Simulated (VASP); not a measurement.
# InAs (I-4m2) in VASP: a series of runs

The runs below take InAs through single point, with PBEsol.

Program: VASP 6.6.1. These are calculated values, not measurements. Logs are shortened: lines on timing, memory, paths and dates and some standing lists are left out, and cuts for length are marked.

### Step 1. The cell of the first run

The structure is tetragonal, space group I-4m2 (No. 119). Conventional cell: a = 4.261 Å, b = 4.261 Å, c = 6.155 Å, α = 90.00°, β = 90.00°, γ = 90.00°. In (site symmetry -4m2) has 4 As at 2.63 Å within 3.5 Å. As (site symmetry -4m2) has 4 In at 2.63 Å within 3.5 Å.

### Step 2. Single point, PBEsol

Input file INCAR:

```
SYSTEM = InAs
ALGO = Normal
EDIFF = 1E-6
ENCUT = 500
GGA = PS
GGA_COMPAT = .FALSE.
ISIF = 2
ISMEAR = 0
LASPH = .TRUE.
LCHARG = .FALSE.
LREAL = .FALSE.
LWAVE = .FALSE.
NBANDS = 16
NELM = 120
PREC = Accurate
SIGMA = 0.01
```

Input file KPOINTS:

```
k-points
0
G
  10 10 10
  0 0 0
```

Input file POSCAR:

```
InAs
1.0
    0.0000000000      3.0132510319      3.0773277065
    3.0132510319      0.0000000000      3.0773277065
    3.0132510319      3.0132510319      0.0000000000
In As
1 1
Direct
    0.0000000000      0.0000000000      0.0000000000
    0.2500000000      0.2500000000      0.2500000000
```

Potentials or basis: VASP PAW PBE potentials, release 64 (In_d, As).

Command:

```
$ cat potpaw_PBE.64/In_d/POTCAR potpaw_PBE.64/As/POTCAR > POTCAR
$ mpirun -np 1 vasp_std > vasp.out
```

OUTCAR:

```text
SYSTEM = InAs
   EDIFF = 1E-6
   ENCUT = 500
   GGA = PS
   ISIF = 2
   ISMEAR = 0
   LASPH = .TRUE.
   LREAL = .FALSE.
   NELM = 120
   PREC = Accurate

 ion  position               nearest neighbor table
   1  0.000  0.000  0.000-   2 2.63   2 2.63   2 2.63   2 2.63
   2  0.250  0.250  0.250-   1 2.63   1 2.63   1 2.63   1 2.63

  LATTYP: Found a body centered tetragonal cell.
 ALAT       =     4.2613804761
 C/A-ratio  =     1.4442867628

  Lattice vectors:

 A1 = (  -3.0132510319,   0.0000000000,   3.0773277065)
 A2 = (   3.0132510319,   0.0000000000,   3.0773277065)
 A3 = (   0.0000000000,   3.0132510319,  -3.0773277065)

Analysis of symmetry for initial positions (statically):
=====================================================================
 Subroutine PRICEL returns:
 Original cell was already a primitive cell.

 Routine SETGRP: Setting up the symmetry group for a
 body centered tetragonal supercell.

 Subroutine GETGRP returns: Found  8 space group operations
 (whereof  8 operations were pure point group operations)
 out of a pool of 16 trial point group operations.

The static configuration has the point symmetry D_2d.

Analysis of symmetry for dynamics (positions and initial velocities):
=====================================================================
 Subroutine PRICEL returns:
 Original cell was already a primitive cell.

 Routine SETGRP: Setting up the symmetry group for a
 body centered tetragonal supercell.

 Subroutine GETGRP returns: Found  8 space group operations
 (whereof  8 operations were pure point group operations)
 out of a pool of 16 trial point group operations.

The dynamic configuration has the point symmetry D_2d.

 Subroutine INISYM returns: Found  8 space group operations
 (whereof  8 operations are pure point group operations),
 and found     1 'primitive' translations

----------------------------------------------------------------------------------------

                                     Primitive cell

  volume of cell :      55.8823

  direct lattice vectors                    reciprocal lattice vectors
     0.000000000  3.013251032  3.077327707    -0.165933736  0.165933736  0.162478633
     3.013251032  0.000000000  3.077327707     0.165933736 -0.165933736  0.162478633
     3.013251032  3.013251032  0.000000000     0.165933736  0.165933736 -0.162478633

  length of vectors
     4.306927860  4.306927860  4.261380476     0.285424798  0.285424798  0.285424798

  position of ions in fractional coordinates (direct lattice)
     0.000000000  0.000000000  0.000000000
     0.250000000  0.250000000  0.250000000

  ion indices of the primitive-cell ions
   primitive index   ion index
                 1           1
                 2           2

----------------------------------------------------------------------------------------

 KPOINTS: k-points

Automatic generation of k-mesh.
 Grid dimensions read from file:
 generate k-points for:   10   10   10

 Generating k-lattice:

  Cartesian coordinates                     Fractional coordinates (reciprocal lattice)
    -0.016593374  0.016593374  0.016247863     0.100000000  0.000000000  0.000000000
     0.016593374 -0.016593374  0.016247863     0.000000000  0.100000000  0.000000000
     0.016593374  0.016593374 -0.016247863     0.000000000  0.000000000  0.100000000

  Length of vectors
     0.028542480  0.028542480  0.028542480

  Shift w.r.t. Gamma in fractional coordinates (k-lattice)
     0.000000000  0.000000000  0.000000000

 Subroutine IBZKPT returns following result:
 ===========================================

 Found    102 irreducible k-points:

 Following reciprocal coordinates:
            Coordinates               Weight
  0.000000  0.000000  0.000000      1.000000
  0.100000 -0.000000  0.000000      8.000000
  0.200000 -0.000000  0.000000      8.000000
  0.300000 -0.000000  0.000000      8.000000
  0.400000 -0.000000  0.000000      8.000000
  0.500000 -0.000000  0.000000      4.000000
[... 16 lines left out ...]
  0.300000  0.300000  0.000000      2.000000
  0.400000  0.300000  0.000000      8.000000
 [... further k-points ...]
   k-points           NKPTS =    102   k-points in BZ     NKDIM =    102   number of bands    NBANDS=     16
   number of dos      NEDOS =    301   number of ions     NIONS =      2
   total plane-waves  NPLWV =  32768
   dimension x,y,z NGX =    32 NGY =   32 NGZ =   32
   dimension x,y,z NGXF=    64 NGYF=   64 NGZF=   64
   ions per type =               1   1
   NGX,Y,Z   is equivalent  to a cutoff of  12.35, 12.35, 12.48 a.u.
   NGXF,Y,Z  is equivalent  to a cutoff of  24.70, 24.70, 24.97 a.u.
 SYSTEM =  InAs
   PREC   = accura    normal or accurate (medium, high low for compatibility)
   ISTART =      0    job   : 0-new  1-cont  2-samecut
   ICHARG =      2    charge: 1-file 2-atom 10-const
   ISPIN  =      1    spin polarized calculation?
   LNONCOLLINEAR =      F non collinear calculations
   LSORBIT =      F    spin-orbit coupling
   LASPH  =      T    aspherical Exc in radial PAW
   ENCUT  =  500.0 eV  36.75 Ry    6.06 a.u.   7.85  7.85  7.77*2*pi/ulx,y,z
   NELM   =    120;   NELMIN=  2; NELMDL= -5     # of ELM steps
   EDIFF  = 0.1E-05   stopping-criterion for ELM
   LREAL  =      F    real-space projection
   EDIFFG = 0.1E-04   stopping-criterion for IOM
   NSW    =      0    number of steps for IOM
   IBRION =     -1    ionic relax: 0-MD 1-quasi-New 2-CG
   NFREE  =      0    steps in history (QN), initial steepest desc. (CG)
   ISIF   =      2    stress and relaxation
   ISYM   =      2    0-nonsym 1-usesym 2-fastsym
   POTIM  = 0.5000    time-step for ionic-motion
   TEBEG  =    0.0;   TEEND  =   0.0 temperature during run
   PSTRESS=    0.0 pullay stress
   NELECT =      18.0000    total number of electrons
   NUPDOWN=      -1.0000    fix difference up-down
   EMIN   =  10.00;   EMAX   =-10.00  energy-range for DOS
   EFERMI =   0.00;   METHOD = LEGACY
   ISMEAR =     0;   SIGMA  =   0.01  broadening in eV -4-tet -1-fermi 0-gaus
   EFERMI_NEDOS =   21; number of points for ismear=-14 and -15
   IALGO  =     38    algorithm
   IMIX   =      4    mixing-type and parameters
     AMIX     =   0.40;   BMIX     =  1.00
     AMIX_MAG =   1.60;   BMIX_MAG =  1.00
  volume/ion in A,a.u.               =      27.94       188.56
  Fermi-wavevector in a.u.,A,eV,Ry     =   1.122210  2.120670 17.134575  1.259356
  Thomas-Fermi vector in A             =   2.258869
   LORBIT       =      0    0 simple, 1 ext, 2 COOP (PROOUT), +10 PAW based schemes
   GGA     = PS    functional components
   LHFCALC =     F    Hartree Fock is set to
   AEXX    =    0.0000 exact exchange contribution
   IVDW    =     0    specifies the selected vdW correction
   LEPSILON=     F    determine dielectric tensor
   LRPA    =     F    only Hartree local field effects (RPA)
 non-spin polarized calculation
 Gauss-broadening in eV      SIGMA  =   0.01
  energy-cutoff  :      500.00
  volume of cell :       55.88
 maximum number of plane-waves:      1433
   NGX = 15   NGY = 15   NGZ = 15

 number of electron      17.9999993 magnetization

 Free energy of the ion-electron system (eV)
  ---------------------------------------------------
  ext. energy  EPLUGINS =         0.00000000
  ---------------------------------------------------
  free energy    TOTEN  =        -8.48681692 eV

  energy without entropy =       -8.48680563  energy(sigma->0) =       -8.48681128

 E-fermi :   4.2982     XC(G=0):  -9.2376

 val. band max:        4.2981792743   @ k =   0.0000   0.0000   0.0000
 cond. band min:       4.2981794082   @ k =   0.0000   0.0000   0.0000
 fundamental gap:      0.0000001339
 Fermi energy:         4.2981793416

 k-point     1 :       0.0000    0.0000    0.0000
  band No.  band energies     occupation
      1     -10.0516      2.00000
      2     -10.0442      2.00000
      3     -10.0442      2.00000
      4      -9.9247      2.00000
      5      -9.9223      2.00000
      6      -7.5558      2.00000
[... 8 lines left out ...]
     15      13.7075      0.00000
     16      14.0811      0.00000

 k-point     2 :       0.1000   -0.0000    0.0000
  band No.  band energies     occupation
      1     -10.0605      2.00000
      2     -10.0447      2.00000
      3     -10.0405      2.00000
      4      -9.9249      2.00000
      5      -9.9222      2.00000
      6      -7.4527      2.00000
[... 8 lines left out ...]
     15      13.0182      0.00000
     16      13.3003      0.00000

 k-point     3 :       0.2000   -0.0000    0.0000
  band No.  band energies     occupation
      1     -10.0925      2.00000
      2     -10.0360      2.00000
      3     -10.0314      2.00000
      4      -9.9250      2.00000
      5      -9.9213      2.00000
      6      -7.1604      2.00000
[... 8 lines left out ...]
     15      12.7512      0.00000
     16      12.7872      0.00000

 k-point     4 :       0.3000   -0.0000    0.0000
  band No.  band energies     occupation
      1     -10.1300      2.00000
      2     -10.0263      2.00000
      3     -10.0218      2.00000
      4      -9.9234      2.00000
      5      -9.9183      2.00000
      6      -6.7350      2.00000
[... 8 lines left out ...]
     15      13.0033      0.00000
     16      13.0080      0.00000
[... 324 lines left out ...]
 k-point    22 :      -0.2000    0.2000    0.0000
  band No.  band energies     occupation
      1     -10.1418      2.00000
      2     -10.0182      2.00000
      3     -10.0164      2.00000
      4      -9.9300      2.00000
      5      -9.9164      2.00000
      6      -6.5829      2.00000
[... 8 lines left out ...]
     15      13.9569      0.00000
     16      14.6309      0.00000

 k-point    23 :       0.3000    0.3000    0.0000
  band No.  band energies     occupation
      1     -10.1737      2.00000
      2      -9.9939      2.00000
      3      -9.9939      2.00000
      4      -9.9434      2.00000
      5      -9.9113      2.00000
      6      -6.4855      2.00000
[... 8 lines left out ...]
     15      14.9632      0.00000
     16      15.8862      0.00000

 k-point    24 :       0.4000    0.3000    0.0000
  band No.  band energies     occupation
      1     -10.1931      2.00000
      2      -9.9873      2.00000
      3      -9.9845      2.00000
      4      -9.9457      2.00000
      5      -9.9094      2.00000
      6      -6.1443      2.00000
[... 8 lines left out ...]
     15      15.3602      0.00000
     16      16.1107      0.00000

 [... further k-points ...]

------------------------ aborting loop because EDIFF is reached ----------------------------------------

  FORCE on cell =-STRESS in cart. coord.  units (eV):
  Direction    XX          YY          ZZ          XY          YZ          ZX
  --------------------------------------------------------------------------------------
  -------------------------------------------------------------------------------------
  Total        0.2933779      0.2933779      0.0343537      0.0000000      0.0000000      0.0000000
  in kB        8.4113092      8.4113092      0.9849391      0.0000000      0.0000000      0.0000000
  external PRESSURE =       5.9358525 kB  Pullay stress =       0.0000000 kB

 VOLUME and BASIS-vectors are now :
 -----------------------------------------------------------------------------
  energy-cutoff  :      500.00
  volume of cell :       55.88
      direct lattice vectors                 reciprocal lattice vectors
     0.000000000  3.013251032  3.077327707    -0.165933736  0.165933736  0.162478633
     3.013251032  0.000000000  3.077327707     0.165933736 -0.165933736  0.162478633
     3.013251032  3.013251032  0.000000000     0.165933736  0.165933736 -0.162478633

 POSITION                                       TOTAL-FORCE (eV/Angst)
 -----------------------------------------------------------------------------------
      0.00000      0.00000      0.00000         0.000000      0.000000      0.000000
      1.50663      1.50663      1.53866        -0.000000     -0.000000     -0.000000
 -----------------------------------------------------------------------------------
    total drift:                               -0.000000     -0.000000      0.000000

  FREE ENERGIE OF THE ION-ELECTRON SYSTEM (eV)
  ---------------------------------------------------
  free  energy   TOTEN  =        -8.4868169182 eV

  energy  without entropy=       -8.4868056344  energy(sigma->0) =       -8.48681128
```

Wall time 75 s (1 thread of Intel Xeon 8481C, shared host); peak memory 0.23 GiB.

Results:

| Quantity | Value |
| --- | --- |
| Free energy | -8.4868 eV |
| Pressure | 0.6 GPa |
| Band gap on the k mesh | zero (filled and empty bands touch) |

Stress tensor (GPa, compression positive):
```
0.84 0.00 0.00
0.00 0.84 0.00
0.00 0.00 0.10
```

Levels at points of the mesh, in eV from the Fermi level:
| k point | band 5 | band 6 | band 7 | band 8 | band 9 | band 10 | band 11 | band 12 | band 13 | band 14 |
| --- | --- | --- | --- | --- | --- | --- | --- | --- | --- | --- |
| (0.00, 0.00, 0.00) | -14.22 | -11.85 | -0.37 | -0.11 | 0.00 | 0.00 | 3.81 | 3.81 | 3.85 | 7.25 |
| (0.50, 0.00, 0.00) | -14.21 | -10.40 | -5.79 | -1.09 | -0.95 | 0.81 | 4.52 | 4.65 | 6.67 | 8.81 |
| (0.50, 0.50, 0.00) | -14.20 | -9.91 | -5.95 | -2.26 | -2.26 | 1.49 | 2.07 | 8.85 | 9.11 | 9.11 |
| (0.50, 0.00, 0.50) | -14.20 | -9.85 | -5.83 | -2.38 | -2.38 | 1.39 | 1.88 | 9.00 | 9.02 | 9.19 |

Caveat: semilocal functionals underestimate gaps, and a narrow one can read as zero; the PAW data sets were made with another functional, which shifts forces and pressure a little; spin-orbit coupling is left out, which moves the levels of the heavy elements.

(Part 1 of 2 ends here.)

The gap in the log of VASP goes by the Fermi energy; the results here count the filled bands.